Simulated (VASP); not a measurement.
# MoS2 in VASP: a series of runs

Runs on MoS2. Level: PBEsol. Tasks: single point.

All numbers are computed with VASP 6.6.1; they aren't measurements. Logs are shortened: lines on timing, memory, paths and dates and some standing lists are left out, and cuts for length are marked.

### 1 The cell of the first run

The cell holds a slab with vacuum, 9 atoms: a = 3.141 Å, b = 3.141 Å, c = 28.016 Å, α = 88.88°, β = 90.00°, γ = 120.00°.

### 2 Single point, PBEsol (strain +0.0225 x Voigt [0, 0, 0, 1, 0, 0])

File INCAR:

```
SYSTEM = MoS2
PREC     = Accurate       ! precision mode
ENCUT    = 520            ! plane-wave cutoff, eV
EDIFF    = 1E-6           ! SCF threshold, eV
ISMEAR   = 0              ! smearing method
SIGMA    = 0.05           ! smearing width, eV
LREAL    = .False.        ! projectors in reciprocal space
LASPH    = .True.         ! aspherical terms in the spheres
NELM     = 100            ! most SCF steps
ALGO     = Normal         ! electronic algorithm
ISIF     = 2              ! what is computed and relaxed
LWAVE    = .False.        ! write WAVECAR
LCHARG   = .False.        ! write CHGCAR
GGA      = PS             ! functional
NBANDS   = 49             ! bands
```

File KPOINTS:

```
regular mesh
0
Gamma
  12 12 1
  0 0 0
```

File POSCAR:

```
MoS2
1.0
    3.1407285108      0.0000000000      0.0000000000
   -1.5703642554      2.7199506767      0.0305994451
    0.0000000000      0.3151564481     28.0139064959
Mo S
3 6
Direct
    0.6666666667      0.3333333333      0.0000000000
    0.3333333333      0.6666666667      0.7755311770
    0.3333333333      0.6666666667      0.2244688230
    0.3333333333      0.6666666667      0.0556609006
    0.6666666667      0.3333333333      0.8311968859
    0.6666666667      0.3333333333      0.2800842459
    0.3333333333      0.6666666667      0.9443390994
    0.6666666667      0.3333333333      0.7199157541
    0.6666666667      0.3333333333      0.1688031141
```

Potentials or basis: VASP PAW PBE potentials, release 64 (Mo_sv, S).

On the command line:

```bash
> cat potpaw_PBE.64/Mo_sv/POTCAR potpaw_PBE.64/S/POTCAR > POTCAR
> mpirun -np 1 vasp_std > vasp.out
```

OUTCAR:

```text
SYSTEM = MoS2
   PREC = Accurate
   ENCUT = 520
   EDIFF = 1E-6
   ISMEAR = 0
   LREAL = .False.
   LASPH = .True.
   NELM = 100
   ISIF = 2
   GGA = PS

 ion  position               nearest neighbor table
   1  0.667  0.333  0.000-   4 2.36   7 2.38   7 2.38   4 2.40   4 2.40   7 2.42
   2  0.333  0.667  0.776-   8 2.36   5 2.38   5 2.38   8 2.40   8 2.40   5 2.42
   3  0.333  0.667  0.224-   9 2.37   6 2.38   6 2.38   9 2.40   9 2.40   6 2.42
   4  0.333  0.667  0.056-   1 2.36   1 2.40   1 2.40
   5  0.667  0.333  0.831-   2 2.38   2 2.38   2 2.42
   6  0.667  0.333  0.280-   3 2.38   3 2.38   3 2.42
   7  0.333  0.667  0.944-   1 2.38   1 2.38   1 2.42
   8  0.667  0.333  0.720-   2 2.36   2 2.40   2 2.40
   9  0.667  0.333  0.169-   3 2.37   3 2.40   3 2.40

  LATTYP: Found a base centered monoclinic cell.
 ALAT       =     5.4402455863
 B/A-ratio  =     0.5773137372
 C/A-ratio  =     5.1497085473
 COS(beta)  =    -0.0224971527

  Lattice vectors:

 A1 = (  -1.5703642554,  -2.7199506767,  -0.0305994451)
 A2 = (   1.5703642554,  -2.7199506767,  -0.0305994451)
 A3 = (   0.0000000000,   0.3151564481,  28.0139064959)

Analysis of symmetry for initial positions (statically):
=====================================================================
 Subroutine PRICEL returns:
 Original cell was already a primitive cell.

 Routine SETGRP: Setting up the symmetry group for a
 base centered monoclinic supercell.

 Subroutine GETGRP returns: Found  2 space group operations
 (whereof  2 operations were pure point group operations)
 out of a pool of  4 trial point group operations.

The static configuration has the point symmetry C_1h.

Analysis of symmetry for dynamics (positions and initial velocities):
=====================================================================
 Subroutine PRICEL returns:
 Original cell was already a primitive cell.

 Routine SETGRP: Setting up the symmetry group for a
 base centered monoclinic supercell.

 Subroutine GETGRP returns: Found  2 space group operations
 (whereof  2 operations were pure point group operations)
 out of a pool of  4 trial point group operations.

The dynamic configuration has the point symmetry C_1h.

 Subroutine INISYM returns: Found  2 space group operations
 (whereof  2 operations are pure point group operations),
 and found     1 'primitive' translations

----------------------------------------------------------------------------------------

                                     Primitive cell

  volume of cell :     239.2821

  direct lattice vectors                    reciprocal lattice vectors
     3.140728511  0.000000000  0.000000000     0.318397466  0.183850131 -0.002068314
    -1.570364255  2.719950677  0.030599445     0.000000000  0.367700263 -0.004136628
     0.000000000  0.315156448 28.013906496     0.000000000 -0.000401637  0.035701075

  length of vectors
     3.140728511  3.140877569 28.015679195     0.367671178  0.367723531  0.035703334

  position of ions in fractional coordinates (direct lattice)
     0.666666667  0.333333333  0.000000000
     0.333333333  0.666666667  0.775531177
     0.333333333  0.666666667  0.224468823
     0.333333333  0.666666667  0.055660901
     0.666666667  0.333333333  0.831196886
     0.666666667  0.333333333  0.280084246
     0.333333333  0.666666667  0.944339099
     0.666666667  0.333333333  0.719915754
     0.666666667  0.333333333  0.168803114

  ion indices of the primitive-cell ions
   primitive index   ion index
                 1           1
                 2           2
                 3           3
                 4           4
                 5           5
                 6           6
                 7           7
                 8           8
                 9           9

----------------------------------------------------------------------------------------

 KPOINTS: regular mesh

Automatic generation of k-mesh.
 Grid dimensions read from file:
 generate k-points for:   12   12    1

 Generating k-lattice:

  Cartesian coordinates                     Fractional coordinates (reciprocal lattice)
     0.026533122  0.015320844 -0.000172359     0.083333333 -0.000000000  0.000000000
     0.000000000  0.030641689 -0.000344719     0.000000000  0.083333333  0.000000000
     0.000000000 -0.000401637  0.035701075     0.000000000  0.000000000  1.000000000

  Length of vectors
     0.030639265  0.030643628  0.035703334

  Shift w.r.t. Gamma in fractional coordinates (k-lattice)
     0.000000000  0.000000000  0.000000000

 Subroutine IBZKPT returns following result:
 ===========================================

 Found     43 irreducible k-points:

 Following reciprocal coordinates:
            Coordinates               Weight
  0.000000  0.000000  0.000000      1.000000
  0.083333 -0.000000  0.000000      4.000000
  0.166667  0.000000  0.000000      4.000000
  0.250000 -0.000000 -0.000000      4.000000
  0.333333 -0.000000  0.000000      4.000000
  0.416667  0.000000  0.000000      4.000000
[... 16 lines left out ...]
  0.333333  0.166667  0.000000      4.000000
  0.416667  0.166667 -0.000000      4.000000
 [... further k-points ...]
   k-points           NKPTS =     43   k-points in BZ     NKDIM =     43   number of bands    NBANDS=     49
   number of dos      NEDOS =    301   number of ions     NIONS =      9
   total plane-waves  NPLWV = 120960
   dimension x,y,z NGX =    24 NGY =   24 NGZ =  210
   dimension x,y,z NGXF=    48 NGYF=   48 NGZF=  420
   ions per type =               3   6
   NGX,Y,Z   is equivalent  to a cutoff of  12.70, 12.70, 12.46 a.u.
   NGXF,Y,Z  is equivalent  to a cutoff of  25.41, 25.41, 24.92 a.u.
 SYSTEM =  MoS2
   PREC   = accura    normal or accurate (medium, high low for compatibility)
   ISTART =      0    job   : 0-new  1-cont  2-samecut
   ICHARG =      2    charge: 1-file 2-atom 10-const
   ISPIN  =      1    spin polarized calculation?
   LNONCOLLINEAR =      F non collinear calculations
   LSORBIT =      F    spin-orbit coupling
   LASPH  =      T    aspherical Exc in radial PAW
   ENCUT  =  520.0 eV  38.22 Ry    6.18 a.u.   5.84  5.84 52.09*2*pi/ulx,y,z
   NELM   =    100;   NELMIN=  2; NELMDL= -5     # of ELM steps
   EDIFF  = 0.1E-05   stopping-criterion for ELM
   LREAL  =      F    real-space projection
   EDIFFG = 0.1E-04   stopping-criterion for IOM
   NSW    =      0    number of steps for IOM
   IBRION =     -1    ionic relax: 0-MD 1-quasi-New 2-CG
   NFREE  =      0    steps in history (QN), initial steepest desc. (CG)
   ISIF   =      2    stress and relaxation
   ISYM   =      2    0-nonsym 1-usesym 2-fastsym
   POTIM  = 0.5000    time-step for ionic-motion
   TEBEG  =    0.0;   TEEND  =   0.0 temperature during run
   PSTRESS=    0.0 pullay stress
   NELECT =      78.0000    total number of electrons
   NUPDOWN=      -1.0000    fix difference up-down
   EMIN   =  10.00;   EMAX   =-10.00  energy-range for DOS
   EFERMI =   0.00;   METHOD = LEGACY
   ISMEAR =     0;   SIGMA  =   0.05  broadening in eV -4-tet -1-fermi 0-gaus
   EFERMI_NEDOS =   21; number of points for ismear=-14 and -15
   IALGO  =     38    algorithm
   IMIX   =      4    mixing-type and parameters
     AMIX     =   0.40;   BMIX     =  1.00
     AMIX_MAG =   1.60;   BMIX_MAG =  1.00
  volume/ion in A,a.u.               =      26.59       179.42
  Fermi-wavevector in a.u.,A,eV,Ry     =   1.126686  2.129128 17.271533  1.269422
  Thomas-Fermi vector in A             =   2.263369
   LORBIT       =      0    0 simple, 1 ext, 2 COOP (PROOUT), +10 PAW based schemes
   GGA     = PS    functional components
   LHFCALC =     F    Hartree Fock is set to
   AEXX    =    0.0000 exact exchange contribution
   IVDW    =     0    specifies the selected vdW correction
   LEPSILON=     F    determine dielectric tensor
   LRPA    =     F    only Hartree local field effects (RPA)
 non-spin polarized calculation
 Gauss-broadening in eV      SIGMA  =   0.05
  energy-cutoff  :      520.00
  volume of cell :      239.28
 maximum number of plane-waves:      6488
   NGX = 11   NGY = 11   NGZ =105

 number of electron      78.0000001 magnetization

 Free energy of the ion-electron system (eV)
  ---------------------------------------------------
  ext. energy  EPLUGINS =         0.00000000
  ---------------------------------------------------
  free energy    TOTEN  =       -70.29494829 eV

  energy without entropy =      -70.29494829  energy(sigma->0) =      -70.29494829

 E-fermi :   3.2617     XC(G=0):  -7.6690

 val. band max:        3.0459915787   @ k =   0.0000   0.0000   0.0000
 cond. band min:       4.2465054085   @ k =   0.1667   0.1667   0.0000
 fundamental gap:      1.2005138298
 Fermi energy:         3.2617317534

 k-point     1 :       0.0000    0.0000    0.0000
  band No.  band energies     occupation
      1     -58.1337      2.00000
      2     -58.1322      2.00000
      3     -58.1322      2.00000
      4     -32.3463      2.00000
      5     -32.3449      2.00000
      6     -32.3449      2.00000
[... 41 lines left out ...]
     48       5.7546      0.00000
     49       5.7705      0.00000

 k-point     2 :       0.0833   -0.0000    0.0000
  band No.  band energies     occupation
      1     -58.1307      2.00000
      2     -58.1292      2.00000
      3     -58.1292      2.00000
      4     -32.3404      2.00000
      5     -32.3391      2.00000
      6     -32.3390      2.00000
[... 41 lines left out ...]
     48       5.6375      0.00000
     49       5.6569      0.00000

 k-point     3 :       0.1667    0.0000    0.0000
  band No.  band energies     occupation
      1     -58.1224      2.00000
      2     -58.1209      2.00000
      3     -58.1209      2.00000
      4     -32.3243      2.00000
      5     -32.3230      2.00000
      6     -32.3229      2.00000
[... 1081 lines left out ...]
     48       6.2331      0.00000
     49       6.9338      0.00000

 k-point    24 :       0.4167    0.1667   -0.0000
  band No.  band energies     occupation
      1     -58.0856      2.00000
      2     -58.0841      2.00000
      3     -58.0841      2.00000
      4     -32.4797      2.00000
      5     -32.4781      2.00000
      6     -32.4781      2.00000
[... 41 lines left out ...]
     48       6.3434      0.00000
     49       6.9047      0.00000

 [... further k-points ...]

------------------------ aborting loop because EDIFF is reached ----------------------------------------

  FORCE on cell =-STRESS in cart. coord.  units (eV):
  Direction    XX          YY          ZZ          XY          YZ          ZX
  --------------------------------------------------------------------------------------
  -------------------------------------------------------------------------------------
  Total        0.0950944      0.1530667      0.0942901      0.0000000     -3.2053013      0.0000000
  in kB        0.6367298      1.0248991      0.6313445      0.0000000    -21.4619564      0.0000000
  external PRESSURE =       0.7643245 kB  Pullay stress =       0.0000000 kB

 VOLUME and BASIS-vectors are now :
 -----------------------------------------------------------------------------
  energy-cutoff  :      520.00
  volume of cell :      239.28
      direct lattice vectors                 reciprocal lattice vectors
     3.140728511  0.000000000  0.000000000     0.318397466  0.183850131 -0.002068314
    -1.570364255  2.719950677  0.030599445     0.000000000  0.367700263 -0.004136628
     0.000000000  0.315156448 28.013906496     0.000000000 -0.000401637  0.035701075

 POSITION                                       TOTAL-FORCE (eV/Angst)
 -----------------------------------------------------------------------------------
      1.57036      0.90665      0.01020        -0.000000      0.018469     -0.000457
     -0.00000      2.05771     21.74606        -0.000000     -0.017886     -0.000210
     -0.00000      1.88404      6.30865        -0.000000     -0.019196      0.001126
     -0.00000      1.83084      1.57968        -0.000000     -0.338334      0.016794
      1.57036      1.16861     23.29527         0.000000     -0.319292      0.018031
      1.57036      0.99492      7.85645         0.000000     -0.327535      0.019745
     -0.00000      2.11092     26.47503        -0.000000      0.318789     -0.016275
      1.57036      1.13354     20.17785         0.000000      0.346102     -0.020188
      1.57036      0.95985      4.73903        -0.000000      0.338882     -0.018566
 -----------------------------------------------------------------------------------
    total drift:                                0.000000     -0.000054      0.000019

  FREE ENERGIE OF THE ION-ELECTRON SYSTEM (eV)
  ---------------------------------------------------
  free  energy   TOTEN  =       -70.2949482917 eV

  energy  without entropy=      -70.2949482917  energy(sigma->0) =      -70.29494829
```

It took 9.6 min on 1 thread of AMD EPYC 9R45 (Zen 5), shared host; peak memory 0.54 GiB.

What came out:

* Free energy: -70.2949 eV
* Largest force: 0.347 eV/Å
* Band gap on the k mesh: 1.20 eV (least direct gap 1.76 eV)

Forces on the atoms (eV/Å):
```
Mo   0.000  0.018  0.000
Mo   0.000 -0.018  0.000
Mo   0.000 -0.019  0.001
S    0.000 -0.338  0.017
S    0.000 -0.319  0.018
S    0.000 -0.328  0.020
S    0.000  0.319 -0.016
S    0.000  0.346 -0.020
S    0.000  0.339 -0.019
```

Levels at points of the mesh, in eV from the valence-band top:
```csv
k point,band 37,band 38,band 39,band 40,band 41,band 42
"(0.00, 0.00, 0.00)",-0.82,-0.32,0.00,2.37,2.37,2.39
"(0.50, 0.00, 0.00)",-1.19,-1.14,-1.12,1.91,1.93,1.94
"(0.00, 0.50, 0.00)",-1.20,-1.14,-1.11,1.91,1.93,1.94
```

Caveat: the cell differs from its parent crystal (strain +0.0225 x Voigt [0, 0, 0, 1, 0, 0]); there is no dipole correction, which matters where the two faces differ; the PAW data sets were made with another functional, which shifts forces and pressure a little.

### 3 Single point, PBEsol (strain +0.0375 x Voigt [0, 0, 0, 1, 0, 0])

File INCAR:

```
SYSTEM = MoS2
  PREC = Accurate
  ENCUT = 520
  EDIFF = 1E-6
  ISMEAR = 0
  SIGMA = 0.05
  LREAL = .FALSE.
  LASPH = .TRUE.
  NELM = 100
  ALGO = Normal
  ISIF = 2
  LWAVE = .FALSE.
  LCHARG = .TRUE.
  GGA = PS
  LELF = .TRUE.
  LVHAR = .TRUE.
  NBANDS = 49
```

File KPOINTS:

```
Automatic mesh
0
G
  12 12 1
  0 0 0
```

Changes to POSCAR since step 2:

```diff
@@ -3,4 +3,4 @@
     3.1407285108      0.0000000000      0.0000000000
-   -1.5703642554      2.7199506767      0.0305994451
-    0.0000000000      0.3151564481     28.0139064959
+   -1.5703642554      2.7199506767      0.0509990752
+    0.0000000000      0.5252607468     28.0139064959
 Mo S
```

Potentials or basis: VASP PAW PBE potentials, release 64 (Mo_sv, S).

On the command line:

```bash
> cat potpaw_PBE.64/Mo_sv/POTCAR potpaw_PBE.64/S/POTCAR > POTCAR
> mpirun -np 1 vasp_std > vasp.out
```

Wall time 13 min (1 thread of Intel Xeon (Emerald Rapids), shared host); peak memory 0.58 GiB.

Results (log left out):

```
Free energy            : -70.2307 eV
Largest force          : 0.590 eV/Å
Band gap on the k mesh : 1.19 eV (least direct gap 1.76 eV)
```

Forces in eV/Å, atoms in the order of the input:
```
Mo   0.000  0.051 -0.002
Mo   0.000 -0.050  0.002
Mo   0.000 -0.053  0.003
S    0.000 -0.576  0.045
S    0.000 -0.522  0.044
S    0.000 -0.536  0.048
S    0.000  0.521 -0.043
S    0.000  0.588 -0.050
S    0.000  0.576 -0.047
```

Levels at points of the mesh, in eV from the valence-band top:
| k point | band 37 | band 38 | band 39 | band 40 | band 41 | band 42 |
| --- | --- | --- | --- | --- | --- | --- |
| (0.00, 0.00, 0.00) | -0.81 | -0.32 | 0.00 | 2.32 | 2.33 | 2.36 |
| (0.50, 0.00, 0.00) | -1.20 | -1.14 | -1.11 | 1.90 | 1.91 | 1.93 |
| (0.00, 0.50, 0.00) | -1.21 | -1.13 | -1.08 | 1.90 | 1.91 | 1.93 |

Caveat: the cell differs from its parent crystal (strain +0.0375 x Voigt [0, 0, 0, 1, 0, 0]); there is no dipole correction, which matters where the two faces differ; the PAW data sets were made with another functional, which shifts forces and pressure a little.
